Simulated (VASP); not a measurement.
# CaSe (F-43m) in VASP: further runs

Runs on CaSe. Level: HSE06. Tasks: single point, relaxation of cell and atoms.

All numbers are computed with VASP 6.6.1; they aren't measurements. Logs are shortened: lines on timing, memory, paths and dates and some standing lists are left out, and cuts for length are marked.

**1. The cell of the first run**

Symmetry: F-43m, No. 216, cubic system. Conventional cell: a = 6.559 Å, b = 6.559 Å, c = 6.559 Å, α = 90.00°, β = 90.00°, γ = 90.00°. Ca (site symmetry -43m) has 4 Se at 2.84 Å within 3.7 Å. Se (site symmetry -43m) has 4 Ca at 2.84 Å within 3.7 Å.

**2. Single point, HSE06, non-collinear spin, zero start, spin-orbit coupling**

POSCAR

```
CaSe
1.0
    0.0000000000      3.2795613671      3.2795613671
    3.2795613671      0.0000000000      3.2795613671
    3.2795613671      3.2795613671      0.0000000000
Ca Se
1 1
Direct
    0.0000000000      0.0000000000      0.0000000000
    0.2500000000      0.2500000000      0.2500000000
```

INCAR.step1

```
PREC = Accurate ; ENCUT = 520
EDIFF = 1E-5 ; ISMEAR = 0
SIGMA = 0.01 ; LREAL = False
LASPH = True ; NELM = 150
ALGO = Normal ; ISIF = 2
LWAVE = True ; MAGMOM = 0 0 0 0 0 0
LORBIT = 11 ; LSORBIT = True
GGA_COMPAT = False ; LORBMOM = True
NBANDS = 28 ; GGA = PE
```

INCAR.step2

```
PREC = Accurate ; ENCUT = 520
EDIFF = 1E-6 ; ISMEAR = 0
SIGMA = 0.01 ; LREAL = False
LASPH = True ; NELM = 150
ALGO = Normal ; ISIF = 2
LWAVE = False ; LCHARG = True
MAGMOM = 0 0 0 0 0 0 ; LORBIT = 11
LSORBIT = True ; GGA_COMPAT = False
LORBMOM = True ; GGA = PE
LHFCALC = True ; HFSCREEN = 0.2079
PRECFOCK = Normal ; LVHAR = True
NBANDS = 28 ; ISTART = 1
```

KPOINTS

```
regular mesh
0
Gamma
  4 4 4
```

Potentials or basis: VASP PAW PBE potentials, release 64 (Ca_sv, Se).

Run with:

```
$ cat potpaw_PBE.64/Ca_sv/POTCAR potpaw_PBE.64/Se/POTCAR > POTCAR
$ cp INCAR.step1 INCAR
$ mpirun -np 1 vasp_ncl > vasp.out
$ cp INCAR.step2 INCAR
$ mpirun -np 1 vasp_ncl > vasp.out
```

OUTCAR:

```text
PREC = Accurate
   ENCUT = 520
   EDIFF = 1E-6
   ISMEAR = 0
   LREAL = False
   LASPH = True
   NELM = 150
   ISIF = 2
   LORBIT = 11
   LSORBIT = True
   GGA = PE
   LHFCALC = True
   HFSCREEN = 0.2079
   PRECFOCK = Normal
   ISTART = 1

 ion  position               nearest neighbor table
   1  0.000  0.000  0.000-   2 2.84   2 2.84   2 2.84   2 2.84
   2  0.250  0.250  0.250-   1 2.84   1 2.84   1 2.84   1 2.84

  LATTYP: Found a face centered cubic cell.
 ALAT       =     6.5591227342

  Lattice vectors:

 A1 = (   0.0000000000,   3.2795613671,   3.2795613671)
 A2 = (   3.2795613671,   0.0000000000,   3.2795613671)
 A3 = (   3.2795613671,   3.2795613671,   0.0000000000)

Analysis of symmetry for initial positions (statically):
=====================================================================
 Subroutine PRICEL returns:
 Original cell was already a primitive cell.

 Routine SETGRP: Setting up the symmetry group for a
 face centered cubic supercell.

 Subroutine GETGRP returns: Found 24 space group operations
 (whereof 24 operations were pure point group operations)
 out of a pool of 48 trial point group operations.

The static configuration has the point symmetry T_d .

Analysis of symmetry for dynamics (positions and initial velocities):
=====================================================================
 Subroutine PRICEL returns:
 Original cell was already a primitive cell.

 Routine SETGRP: Setting up the symmetry group for a
 face centered cubic supercell.

 Subroutine GETGRP returns: Found 24 space group operations
 (whereof 24 operations were pure point group operations)
 out of a pool of 48 trial point group operations.

The dynamic configuration has the point symmetry T_d .

Analysis of structural, dynamic, and magnetic symmetry:
=====================================================================
 Subroutine PRICEL returns:
 Original cell was already a primitive cell.

 Routine SETGRP: Setting up the symmetry group for a
 face centered cubic supercell.

 Subroutine GETGRP returns: Found 24 space group operations
 (whereof 24 operations were pure point group operations)
 out of a pool of 48 trial point group operations.

The overall configuration has the point symmetry T_d .

 Subroutine INISYM returns: Found 24 space group operations
 (whereof 24 operations are pure point group operations),
 and found     1 'primitive' translations

----------------------------------------------------------------------------------------

                                     Primitive cell

  volume of cell :      70.5468

  direct lattice vectors                    reciprocal lattice vectors
     0.000000000  3.279561367  3.279561367    -0.152459413  0.152459413  0.152459413
     3.279561367  0.000000000  3.279561367     0.152459413 -0.152459413  0.152459413
     3.279561367  3.279561367  0.000000000     0.152459413  0.152459413 -0.152459413

  length of vectors
     4.638000164  4.638000164  4.638000164     0.264067449  0.264067449  0.264067449

  position of ions in fractional coordinates (direct lattice)
     0.000000000  0.000000000  0.000000000
     0.250000000  0.250000000  0.250000000

  ion indices of the primitive-cell ions
   primitive index   ion index
                 1           1
                 2           2

----------------------------------------------------------------------------------------

 KPOINTS: regular mesh

Automatic generation of k-mesh.
 Grid dimensions read from file:
 generate k-points for:    4    4    4

 Generating k-lattice:

  Cartesian coordinates                     Fractional coordinates (reciprocal lattice)
    -0.038114853  0.038114853  0.038114853     0.250000000  0.000000000  0.000000000
     0.038114853 -0.038114853  0.038114853     0.000000000  0.250000000  0.000000000
     0.038114853  0.038114853 -0.038114853     0.000000000  0.000000000  0.250000000

  Length of vectors
     0.066016862  0.066016862  0.066016862

  Shift w.r.t. Gamma in fractional coordinates (k-lattice)
     0.000000000  0.000000000  0.000000000

 Subroutine IBZKPT returns following result:
 ===========================================

 Found     10 irreducible k-points:

 Following reciprocal coordinates:
            Coordinates               Weight
  0.000000  0.000000  0.000000      1.000000
  0.250000  0.000000  0.000000      4.000000
 -0.250000  0.000000  0.000000      4.000000
  0.500000  0.000000  0.000000      4.000000
  0.250000  0.250000  0.000000      6.000000
  0.500000  0.250000  0.000000     12.000000
[... 41 lines left out ...]
     AMIX     =   0.40;   BMIX     =  1.00
     AMIX_MAG =   1.60;   BMIX_MAG =  1.00
  volume/ion in A,a.u.               =      35.27       238.04
  Fermi-wavevector in a.u.,A,eV,Ry     =   0.998364  1.886635 13.561354  0.996731
  Thomas-Fermi vector in A             =   2.130583
   LORBIT       =     11    0 simple, 1 ext, 2 COOP (PROOUT), +10 PAW based schemes
   GGA     = PE    functional components
   LHFCALC =     T    Hartree Fock is set to
   PRECFOCK=normal    Normal, Fast or Accurate (Low or Medium for compatibility)
   ENCUT4O =  -1.0   cutoff for four orbital integrals eV
   NKREDX  =     1    reduce k-point grid by
   NKREDY  =     1    reduce k-point grid by
   NKREDZ  =     1    reduce k-point grid by
   AEXX    =    0.2500 exact exchange contribution
   HFSCREEN=    0.2079 screening length (either q_TF or 0.3 A-1)
   HFSCREENC=   0.2079 screening length for correlation (either q_TF or 0.3 A-1)
   ENCUTFOCK=  -1.0 apply spherical cutoff to Coloumb kernel
   IVDW    =     0    specifies the selected vdW correction
   LEPSILON=     F    determine dielectric tensor
   LRPA    =     F    only Hartree local field effects (RPA)
 Gauss-broadening in eV      SIGMA  =   0.01
  energy-cutoff  :      520.00
  volume of cell :       70.55
 maximum number of plane-waves:      3848
 NGX is ok and might be reduce to    36

 number of electron      16.0000003 magnetization      -0.0000000     -0.0000000     -0.0000000

 number of electron      16.0000003 magnetization       0.0000000      0.0000000      0.0000000

 Free energy of the ion-electron system (eV)
  ---------------------------------------------------
  ext. energy  EPLUGINS =         0.00000000
  ---------------------------------------------------
  free energy    TOTEN  =       -10.15204947 eV

  energy without entropy =      -10.15204947  energy(sigma->0) =      -10.15204947

 E-fermi :  -0.6723     XC(G=0):  -6.4035

 val. band max:       -0.8402109159   @ k =   0.5000   0.0000   0.0000
 cond. band min:       3.1495107652   @ k =   0.0000   0.0000   0.0000
 fundamental gap:      3.9897216811
 Fermi energy:        -0.6722544693

 k-point     1 :       0.0000    0.0000    0.0000
  band No.  band energies     occupation
      1     -42.9983      1.00000
      2     -42.9983      1.00000
      3     -22.7999      1.00000
      4     -22.7999      1.00000
      5     -22.4072      1.00000
      6     -22.4072      1.00000
[... 299 lines left out ...]
     27       9.0766      0.00000
     28       9.0900      0.00000

------------------------ aborting loop because EDIFF is reached ----------------------------------------

  FORCE on cell =-STRESS in cart. coord.  units (eV):
  Direction    XX          YY          ZZ          XY          YZ          ZX
  --------------------------------------------------------------------------------------
  -------------------------------------------------------------------------------------
  Total        0.1416729      0.1416729      0.1416729      0.0000000      0.0000000     -0.0000000
  in kB        3.2175113      3.2175113      3.2175113      0.0000000      0.0000000     -0.0000000
  external PRESSURE =       3.2175113 kB  Pullay stress =       0.0000000 kB

 VOLUME and BASIS-vectors are now :
 -----------------------------------------------------------------------------
  energy-cutoff  :      520.00
  volume of cell :       70.55
      direct lattice vectors                 reciprocal lattice vectors
     0.000000000  3.279561367  3.279561367    -0.152459413  0.152459413  0.152459413
     3.279561367  0.000000000  3.279561367     0.152459413 -0.152459413  0.152459413
     3.279561367  3.279561367  0.000000000     0.152459413  0.152459413 -0.152459413

 POSITION                                       TOTAL-FORCE (eV/Angst)
 -----------------------------------------------------------------------------------
      0.00000      0.00000      0.00000        -0.000000     -0.000000      0.000000
      1.63978      1.63978      1.63978         0.000000      0.000000      0.000000
 -----------------------------------------------------------------------------------
    total drift:                               -0.000000      0.000000      0.000000

  FREE ENERGIE OF THE ION-ELECTRON SYSTEM (eV)
  ---------------------------------------------------
  free  energy   TOTEN  =       -10.1520494675 eV

  energy  without entropy=      -10.1520494675  energy(sigma->0) =      -10.15204947

 orbital moment (x)

 # of ion     p       d       tot
 ----------------------------------------
  1        -0.000   0.000   0.000
  2         0.000   0.000   0.000
 ----------------------------------------
            0.000   0.000   0.000

 orbital moment (y)

 # of ion     p       d       tot
 ----------------------------------------
  1        -0.000   0.000   0.000
  2         0.000   0.000   0.000
 ----------------------------------------
            0.000   0.000   0.000

 orbital moment (z)

 # of ion     p       d       tot
 ----------------------------------------
  1        -0.000   0.000   0.000
  2         0.000   0.000   0.000
 ----------------------------------------
            0.000   0.000   0.000

 Spin-Orbit-Coupling matrix elements

 Ion:    1  E_soc:     -0.0059421
 l=   1
     0.0000000    -0.0009820    -0.0009820
    -0.0009820     0.0000000    -0.0009820
    -0.0009820    -0.0009820     0.0000000
 l=   2
     0.0000000    -0.0000042     0.0000000    -0.0000042    -0.0000041
    -0.0000042     0.0000000    -0.0000031    -0.0000042    -0.0000010
     0.0000000    -0.0000031     0.0000000    -0.0000031     0.0000000
    -0.0000042    -0.0000042    -0.0000031     0.0000000    -0.0000010
    -0.0000041    -0.0000010     0.0000000    -0.0000010     0.0000000
 l=   3
     0.0000000     0.0000000     0.0000000     0.0000000     0.0000000     0.0000000     0.0000000
     0.0000000     0.0000000     0.0000000     0.0000000     0.0000000     0.0000000     0.0000000
     0.0000000     0.0000000     0.0000000     0.0000000     0.0000000     0.0000000     0.0000000
     0.0000000     0.0000000     0.0000000     0.0000000     0.0000000     0.0000000     0.0000000
     0.0000000     0.0000000     0.0000000     0.0000000     0.0000000     0.0000000     0.0000000
     0.0000000     0.0000000     0.0000000     0.0000000     0.0000000     0.0000000     0.0000000
     0.0000000     0.0000000     0.0000000     0.0000000     0.0000000     0.0000000     0.0000000

 Ion:    2  E_soc:     -0.0346818
 l=   1
     0.0000000    -0.0057798    -0.0057798
    -0.0057798     0.0000000    -0.0057798
    -0.0057798    -0.0057798     0.0000000
 l=   2
     0.0000000    -0.0000003     0.0000000    -0.0000003    -0.0000002
    -0.0000003     0.0000000    -0.0000002    -0.0000003    -0.0000001
     0.0000000    -0.0000002     0.0000000    -0.0000002     0.0000000
    -0.0000003    -0.0000003    -0.0000002     0.0000000    -0.0000001
    -0.0000002    -0.0000001     0.0000000    -0.0000001     0.0000000
 l=   3
     0.0000000     0.0000000     0.0000000     0.0000000     0.0000000     0.0000000     0.0000000
     0.0000000     0.0000000     0.0000000     0.0000000     0.0000000     0.0000000     0.0000000
     0.0000000     0.0000000     0.0000000     0.0000000     0.0000000     0.0000000     0.0000000
     0.0000000     0.0000000     0.0000000     0.0000000     0.0000000     0.0000000     0.0000000
     0.0000000     0.0000000     0.0000000     0.0000000     0.0000000     0.0000000     0.0000000
     0.0000000     0.0000000     0.0000000     0.0000000     0.0000000     0.0000000     0.0000000
     0.0000000     0.0000000     0.0000000     0.0000000     0.0000000     0.0000000     0.0000000

 total charge

# of ion       s       p       d       tot
------------------------------------------
    1        2.039   5.856   0.199   8.094
    2        1.440   2.548   0.002   3.991
--------------------------------------------------
tot          3.479   8.404   0.201  12.085

 magnetization (x)

# of ion       s       p       d       tot
------------------------------------------
    1        0.000   0.000  -0.000  -0.000
    2       -0.000   0.000  -0.000   0.000
--------------------------------------------------
tot          0.000   0.000  -0.000  -0.000

 magnetization (y)

# of ion       s       p       d       tot
------------------------------------------
    1       -0.000   0.000   0.000  -0.000
    2       -0.000   0.000   0.000  -0.000
--------------------------------------------------
tot         -0.000   0.000   0.000  -0.000

 magnetization (z)

# of ion       s       p       d       tot
------------------------------------------
    1        0.000   0.000  -0.000   0.000
    2       -0.000  -0.000  -0.000  -0.000
--------------------------------------------------
tot          0.000   0.000  -0.000  -0.000
```

Run time: 59 min. Hardware: 1 thread of Intel Xeon Platinum 8259CL at 2.50GHz (Skylake/Cascade Lake), shared host; peak memory 0.52 GiB.

Results:

| Quantity | Value |
| --- | --- |
| Free energy | -10.1520 eV |
| Pressure | 0.3 GPa |
| Net moment | 0.00 μB per cell |
| Valence electrons inside the program's atomic spheres | Ca 8.09; Se 3.99 |

Moments on the atoms (μB; x, y, z):
```
Ca  0.00 0.00 0.00
Se  0.00 0.00 0.00
```

Caveat: the k points lie up to 0.41 Å⁻¹ apart; the structure was generated, so it needn't be the stable form of CaSe; the PAW data sets were made with another functional, which shifts forces and pressure a little.

**3. Relaxation of cell and atoms, HSE06**

POSCAR is that of step 2.

INCAR.step1

```
PREC = Accurate
ENCUT = 600
EDIFF = 1E-5
ISMEAR = -1
SIGMA = 0.02
LREAL = False
LASPH = True
NELM = 100
ALGO = Normal
LWAVE = True
LCHARG = False
GGA = PE
NBANDS = 15
```

INCAR.step2

```
PREC = Accurate
ENCUT = 600
EDIFF = 1E-6
ISMEAR = -1
SIGMA = 0.02
LREAL = False
LASPH = True
NELM = 100
ALGO = Normal
ISIF = 3
LWAVE = False
LCHARG = False
GGA = PE
LHFCALC = True
HFSCREEN = 0.2079
PRECFOCK = Normal
IBRION = 2
NSW = 80
EDIFFG = -0.005
ISTART = 1
```

KPOINTS

```
Automatic mesh
0
Gamma
  4 4 4
```

Potentials or basis: VASP PAW PBE potentials, release 64 (Ca_sv, Se).

Run with:

```
$ cat potpaw_PBE.64/Ca_sv/POTCAR potpaw_PBE.64/Se/POTCAR > POTCAR
$ cp INCAR.step1 INCAR
$ mpirun -np 1 vasp_std > vasp.out
$ cp INCAR.step2 INCAR
$ mpirun -np 1 vasp_std > vasp.out
```

Run time: 23 min. Hardware: 1 thread of AMD EPYC 7R43 (Zen 3), shared host; peak memory 0.31 GiB.

It converged, with:

```yaml
Free_energy: -10.1330 eV
Relaxed_volume: 35.62 Å³/atom
Relaxed_cell: a = 4.653 Å, b = 4.653 Å, c = 4.653 Å, α = 60.00°, β = 60.00°, γ = 60.00°
Space_group_after_relaxing_to_0.1_Å: F-43m (No. 216)
Energy_gained_by_relaxing: 0.3 meV/atom
Ionic_steps: 3
Pressure_after_relaxing: 0.0 GPa
Band_gap_on_the_k_mesh: 4.06 eV (least direct gap 4.14 eV)
```

Step by step:
```
step  energy change (eV)  largest force (eV/Å)  pressure (GPa)  volume (Å³)
   1              0.0000                0.0000            0.33        70.55
   2             -0.0007                0.0000           -0.03        71.29
   3             -0.0007                0.0000           -0.02        71.23
```

Final structure:
```yaml
crystal:
  lattice:
    - [0.00000, 3.29014, 3.29014]
    - [3.29014, 0.00000, 3.29014]
    - [3.29014, 3.29014, 0.00000]
  atoms:
    - { symbol: Ca, position: [0.00000, 0.00000, 0.00000] }
    - { symbol: Se, position: [0.25000, 0.25000, 0.25000] }
```

Levels at points of the mesh, in eV from the valence-band top:
```tsv
k point	band 6	band 7	band 8	band 9	band 10	band 11
(0.00, 0.00, 0.00)	-0.08	-0.08	-0.08	4.06	6.82	6.82
(0.50, 0.00, 0.00)	-1.33	-0.01	-0.01	6.19	6.86	6.86
(0.50, 0.50, 0.00)	-1.34	-0.08	-0.08	4.50	6.15	7.63
```

Caveat: the structure was generated, so it needn't be the stable form of CaSe; the PAW data sets were made with another functional, which shifts forces and pressure a little.
